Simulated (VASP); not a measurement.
Input of a VASP 6.6.1 run:

Contents of INCAR:

```
SYSTEM = ZrS2
  ALGO = Normal
  EDIFF = 1E-8
  ENCUT = 500
  GGA_COMPAT = .FALSE.
  IBRION = 8
  ISIF = 2
  ISMEAR = -1
  LASPH = .TRUE.
  LCHARG = .TRUE.
  LREAL = .FALSE.
  LWAVE = .FALSE.
  NELM = 120
  NSW = 1
  PREC = Accurate
  SIGMA = 0.15
```

Contents of KPOINTS:

```
k-points
0
G
  12 12 8
  0 0 0
```

File POSCAR:

```
ZrS2
1.0
    3.5024945929      0.0000000000      0.0000000000
   -1.7512472964      3.0332492941      0.0000000000
    0.0000000000      0.0000000000      5.3381874558
Zr S
1 2
Direct
    0.0000000000      0.0000000000      0.0000000000
    0.3333333333      0.6666666667      0.2767931427
    0.6666666667      0.3333333333      0.7232068573
```

Potentials or basis: VASP PAW LDA potentials, release 64 (Zr_sv, S).

Run with:

```sh
$ cat potpaw_LDA.64/Zr_sv/POTCAR potpaw_LDA.64/S/POTCAR > POTCAR
$ mpirun -np 1 vasp_std > vasp.out
```

(1) Estimate the highest phonon frequency at Γ, LO-TO splitting left out.

## Answers

(1) 352 cm⁻¹.

Caveat: the cell stands under pressure or tension, which shifts response properties.

Timing: a run of the LDA phonon calculation behind this took 17 min of wall time on one MPI rank of Intel Xeon 6975P-C (Granite Rapids). The host was shared, so the time is rough.
